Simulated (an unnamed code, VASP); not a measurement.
Two plane-wave programs on TaSi2

```
CELL_PARAMETERS angstrom
4.80510 0.00000 0.00000
-2.40255 4.16134 0.00000
0.00000 0.00000 6.59887
ATOMIC_POSITIONS crystal
Ta 0.49399 0.98798 0.50000
Ta 0.49399 0.48798 0.83333
Ta 0.99399 0.48798 0.16667
Si 0.15892 0.31784 0.50000
Si 0.84108 0.15892 0.83333
Si 0.68216 0.84108 0.16667
Si 0.84108 0.68216 0.50000
Si 0.15892 0.84108 0.83333
Si 0.31784 0.15892 0.16667
```

Change from the starting cell: all Ta atoms moved -0.050 Å, as atom 1 along Cartesian [0 1 0].

Alike in both runs: task single point; functional PBE; k mesh 9 × 9 × 6; occupations gaussian, width 0.15 eV; no spin polarisation.

|  | VASP | unnamed code |
| --- | --- | --- |
| version | VASP 6.6.1 | unnamed code |
| potentials or method | VASP PAW PBE potentials, release 64 (Ta_pv, Si) | scalar-relativistic, plane waves, PAW |
| plane-wave cutoff (eV) | 520 | 420 |
| valence electrons in the cell | 57 | 63 |

VASP gave:

```
gap on the k mesh at the Fermi level (eV)                     : none
pressure (GPa)                                                : 0.3
traceless stress, the component that is largest in VASP (GPa) : 0.10
rms of the force components (eV/Å)                            : 0.243
```

Q: Estimate the unnamed code's values.

A: gap on the k mesh at the Fermi level (eV): none; pressure (GPa): 0.2; traceless stress, the component that is largest in VASP (GPa): 0.10; rms of the force components (eV/Å): 0.243.

Atom by atom the forces differ by 0.002 eV/Å (rms over components). A gap of «none» marks a metal or a gap that the smearing closes. With one functional, cell and mesh, what is left measures potentials, basis and numerics. VASP's potentials hold 57 valence electrons a cell and the unnamed code's 63, so a difference there can come from the potentials and not from the codes.

Spin-orbit coupling is off throughout.
